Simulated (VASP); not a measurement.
# Ti3WN4 (P-6m2) in VASP: further runs

The runs below take Ti3WN4 through single point, with PBE.

All numbers are computed with VASP 6.6.1; they aren't measurements. Logs are shortened: lines on timing, memory, paths and dates and some standing lists are left out, and cuts for length are marked.

**1. The cell of the first run**

Symmetry: P-6m2, No. 187, hexagonal system. The conventional cell has a = 2.884 Å, b = 2.884 Å, c = 11.044 Å, α = 90.00°, β = 90.00°, γ = 120.00°. Within 2.9 Å of Ti (site symmetry 3m) lie 6 N at 2.12 to 2.25 Å and 7 Ti at 2.68 to 2.88 Å and 1 W at 2.84 Å. Ti (site symmetry -6m2) has 6 N at 2.16 Å and 8 Ti at 2.68 to 2.88 Å within 2.9 Å. W (site symmetry -6m2) has 6 N at 2.13 Å and 2 Ti at 2.84 Å and 6 W at 2.88 Å within 2.9 Å. Within 2.9 Å of N (site symmetry 3m) lie 6 Ti at 2.12 to 2.16 Å and 8 N at 2.75 to 2.88 Å. Within 2.9 Å of N (site symmetry 3m) lie 3 W at 2.13 Å and 3 Ti at 2.25 Å and 8 N at 2.67 to 2.88 Å.

**2. Single point, PBE, collinear spin**

The input, INCAR:

```
ALGO = Normal
EDIFF = 1E-6
ENCUT = 600
GGA = PE
GGA_COMPAT = F
ISIF = 2
ISMEAR = 0
ISPIN = 2
LASPH = T
LCHARG = T
LELF = T
LMAXMIX = 4
LORBIT = 11
LREAL = F
LVHAR = T
LWAVE = F
MAGMOM = 1 1 1 0 0 0 0 0
NBANDS = 49
NELM = 200
PREC = Accurate
SIGMA = 0.1
```

The input, KPOINTS:

```
k-points
0
Gamma
  6 6 2
```

The input, POSCAR:

```
Ti3WN4
1.0
    2.8844919697      0.0000000000      0.0000000000
   -1.4422459849      2.4980433228      0.0000000000
    0.0000000000      0.0000000000     11.0440329367
Ti W N
3 1 4
Direct
    0.3333333333      0.6666666667      0.7427553220
    0.3333333333      0.6666666667      0.2572446780
    0.3333333333      0.6666666667      0.5000000000
    0.3333333333      0.6666666667      0.0000000000
    0.0000000000      0.0000000000      0.6243864235
    0.0000000000      0.0000000000      0.8791022462
    0.0000000000      0.0000000000      0.1208977538
    0.0000000000      0.0000000000      0.3756135765
```

Potentials or basis: VASP PAW PBE potentials, release 64 (Ti_sv, W_sv, N).

Run with:

```console
$ cat potpaw_PBE.64/Ti_sv/POTCAR potpaw_PBE.64/W_sv/POTCAR potpaw_PBE.64/N/POTCAR > POTCAR
$ mpirun -np 1 vasp_std > vasp.out
```

OUTCAR:

```text
EDIFF = 1E-6
   ENCUT = 600
   GGA = PE
   ISIF = 2
   ISMEAR = 0
   ISPIN = 2
   LASPH = T
   LORBIT = 11
   LREAL = F
   NELM = 200
   PREC = Accurate

 ion  position               nearest neighbor table
   1  0.333  0.667  0.743-   5 2.12   5 2.12   5 2.12   6 2.25   6 2.25   6 2.25   3 2.68   4 2.84

   2  0.333  0.667  0.257-   8 2.12   8 2.12   8 2.12   7 2.25   7 2.25   7 2.25   3 2.68   4 2.84

   3  0.333  0.667  0.500-   5 2.16   8 2.16   5 2.16   8 2.16   5 2.16   8 2.16   1 2.68   2 2.68

   4  0.333  0.667  0.000-   6 2.13   7 2.13   6 2.13   7 2.13   6 2.13   7 2.13   1 2.84   2 2.84

   5  0.000  0.000  0.624-   1 2.12   1 2.12   1 2.12   3 2.16   3 2.16   3 2.16
   6  0.000  0.000  0.879-   4 2.13   4 2.13   4 2.13   1 2.25   1 2.25   1 2.25
   7  0.000  0.000  0.121-   4 2.13   4 2.13   4 2.13   2 2.25   2 2.25   2 2.25
   8  0.000  0.000  0.376-   2 2.12   2 2.12   2 2.12   3 2.16   3 2.16   3 2.16

  LATTYP: Found a hexagonal cell.
 ALAT       =     2.8844919697
 C/A-ratio  =     3.8287618938

  Lattice vectors:

 A1 = (   2.8844919697,   0.0000000000,   0.0000000000)
 A2 = (  -1.4422459849,   2.4980433228,   0.0000000000)
 A3 = (   0.0000000000,   0.0000000000,  11.0440329367)

Analysis of symmetry for initial positions (statically):
=====================================================================
 Subroutine PRICEL returns:
 Original cell was already a primitive cell.

 Routine SETGRP: Setting up the symmetry group for a
 hexagonal supercell.

 Subroutine GETGRP returns: Found 12 space group operations
 (whereof 12 operations were pure point group operations)
 out of a pool of 24 trial point group operations.

The static configuration has the point symmetry D_3h.

Analysis of symmetry for dynamics (positions and initial velocities):
=====================================================================
 Subroutine PRICEL returns:
 Original cell was already a primitive cell.

 Routine SETGRP: Setting up the symmetry group for a
 hexagonal supercell.

 Subroutine GETGRP returns: Found 12 space group operations
 (whereof 12 operations were pure point group operations)
 out of a pool of 24 trial point group operations.

The dynamic configuration has the point symmetry D_3h.

Analysis of structural, dynamic, and magnetic symmetry:
=====================================================================
 Subroutine PRICEL returns:
 Original cell was already a primitive cell.

[... 151 lines left out ...]
  ext. energy  EPLUGINS =         0.00000000
  ---------------------------------------------------
  free energy    TOTEN  =       -79.43820524 eV

  energy without entropy =      -79.42402924  energy(sigma->0) =      -79.43111724

 E-fermi :  10.8280     XC(G=0): -13.0841

 val. band max:       10.8176913362   @ k =   0.1667   0.1667   0.0000
 cond. band min:      10.8556252432   @ k =   0.5000  -0.0000   0.0000
 fundamental gap:      0.0379339070
 Fermi energy:        10.8279692806

 spin component 1

 k-point     1 :       0.0000    0.0000    0.0000
  band No.  band energies     occupation
      1     -64.7425      1.00000
      2     -46.2947      1.00000
      3     -46.2614      1.00000
      4     -46.2150      1.00000
      5     -29.1140      1.00000
      6     -28.5769      1.00000
[... 689 lines left out ...]
     46      14.4637      0.00000
     47      15.5499      0.00000
 Fermi energy:        10.8279692806

 spin component 2

 k-point     1 :       0.0000    0.0000    0.0000
  band No.  band energies     occupation
      1     -64.7290      1.00000
      2     -46.0091      1.00000
      3     -46.0010      1.00000
      4     -45.8120      1.00000
      5     -29.0908      1.00000
      6     -28.5621      1.00000
[... 689 lines left out ...]
     46      14.7094      0.00000
     47      15.7963      0.00000
 [bands above 47 left out]

------------------------ aborting loop because EDIFF is reached ----------------------------------------

  FORCE on cell =-STRESS in cart. coord.  units (eV):
  Direction    XX          YY          ZZ          XY          YZ          ZX
  --------------------------------------------------------------------------------------
  -------------------------------------------------------------------------------------
  Total        0.2946839      0.2946839      0.3625412     -0.0000000      0.0000000     -0.0000000
  in kB        5.9329413      5.9329413      7.2991271     -0.0000000      0.0000000     -0.0000000
  external PRESSURE =       6.3883366 kB  Pullay stress =       0.0000000 kB

 VOLUME and BASIS-vectors are now :
 -----------------------------------------------------------------------------
  energy-cutoff  :      600.00
  volume of cell :       79.58
      direct lattice vectors                 reciprocal lattice vectors
     2.884491970  0.000000000  0.000000000     0.346681499  0.200156657  0.000000000
    -1.442245985  2.498043323  0.000000000     0.000000000  0.400313314  0.000000000
     0.000000000  0.000000000 11.044032937     0.000000000  0.000000000  0.090546633

 POSITION                                       TOTAL-FORCE (eV/Angst)
 -----------------------------------------------------------------------------------
     -0.00000      1.66536      8.20301         0.000000     -0.000000      0.005787
     -0.00000      1.66536      2.84102        -0.000000      0.000000     -0.005787
     -0.00000      1.66536      5.52202         0.000000     -0.000000      0.000000
     -0.00000      1.66536      0.00000         0.000000     -0.000000      0.000000
      0.00000      0.00000      6.89574        -0.000000     -0.000000     -0.008351
      0.00000      0.00000      9.70883        -0.000000     -0.000000     -0.064194
      0.00000      0.00000      1.33520        -0.000000     -0.000000      0.064194
      0.00000      0.00000      4.14829        -0.000000     -0.000000      0.008351
 -----------------------------------------------------------------------------------
    total drift:                                0.000001     -0.000000     -0.000000

  FREE ENERGIE OF THE ION-ELECTRON SYSTEM (eV)
  ---------------------------------------------------
  free  energy   TOTEN  =       -79.4382052359 eV

  energy  without entropy=      -79.4240292394  energy(sigma->0) =      -79.43111724

 total charge

# of ion       s       p       d       tot
------------------------------------------
    1        2.187   6.202   2.008  10.398
    2        2.187   6.202   2.008  10.398
    3        2.193   6.212   2.002  10.407
    4        2.333   6.415   3.366  12.114
    5        1.245   2.475   0.000   3.721
    6        1.236   2.480   0.000   3.716
    7        1.236   2.480   0.000   3.716
    8        1.245   2.475   0.000   3.721
--------------------------------------------------
tot         13.862  34.943   9.385  58.190

 magnetization (x)

# of ion       s       p       d       tot
------------------------------------------
    1        0.008   0.020   0.265   0.293
    2        0.008   0.020   0.265   0.293
    3        0.012   0.026   0.435   0.474
    4        0.001   0.004   0.025   0.029
    5       -0.002  -0.018   0.000  -0.020
    6       -0.001  -0.008   0.000  -0.009
    7       -0.001  -0.008   0.000  -0.009
    8       -0.002  -0.018   0.000  -0.020
--------------------------------------------------
tot          0.023   0.019   0.990   1.032
```

OSZICAR:

```text
N       E                     dE             d eps       ncg     rms          rms(c)
DAV:   1     0.105317661582E+04    0.10532E+04   -0.37385E+04  2744   0.194E+03
DAV:   2     0.627162463996E+02   -0.99046E+03   -0.94359E+03  2752   0.597E+02
DAV:   3    -0.837906152170E+02   -0.14651E+03   -0.14084E+03  3853   0.203E+02
[... 10 lines left out ...]
DAV:  14    -0.794369859876E+02   -0.23446E-02   -0.46631E-03  3476   0.264E-01    0.155E-01
DAV:  15    -0.794381268840E+02   -0.11409E-02   -0.47914E-03  3554   0.235E-01    0.599E-02
DAV:  16    -0.794381908778E+02   -0.63994E-04   -0.40756E-04  3366   0.105E-01    0.318E-02
DAV:  17    -0.794382030137E+02   -0.12136E-04   -0.45552E-05  4151   0.320E-02    0.137E-02
DAV:  18    -0.794382047681E+02   -0.17543E-05   -0.10403E-05  3311   0.170E-02    0.480E-03
DAV:  19    -0.794382052359E+02   -0.46784E-06   -0.22669E-06  2768   0.927E-03
   1 F= -.79438205E+02 E0= -.79431117E+02  d E =-.141760E-01  mag=     1.4080
```

It took 2.6 min on 1 thread of Oxide Virtual Turin-like, shared host; peak memory 0.28 GiB.

What came out:

```yaml
Free_energy: -79.4382 eV
Pressure: 0.6 GPa
Largest_force: 0.064 eV/Å
Net_moment: 1.41 μB per cell
Site_moments: Ti +0.29, +0.47 (each value once); W +0.03; N -0.02, -0.01 (each value once) μB
Valence_electrons_inside_the_program's_atomic_spheres: Ti 10.40, 10.41 (each value once); W 12.11; N 3.72
```

Forces in eV/Å, atoms in the order of the input:
```
Ti   0.000  0.000  0.006
Ti   0.000  0.000 -0.006
Ti   0.000  0.000  0.000
W    0.000  0.000  0.000
N    0.000  0.000 -0.008
N    0.000  0.000 -0.064
N    0.000  0.000  0.064
N    0.000  0.000  0.008
```

Stress tensor (GPa, compression positive):
```
0.59 0.00 0.00
0.00 0.59 0.00
0.00 0.00 0.73
```

Caveat: the k points lie up to 0.42 Å⁻¹ apart; a moment this small can come from the mesh or the smearing; spin-orbit coupling is left out, which moves the levels of the heavy elements.

(Continued in part 2 of 2.)
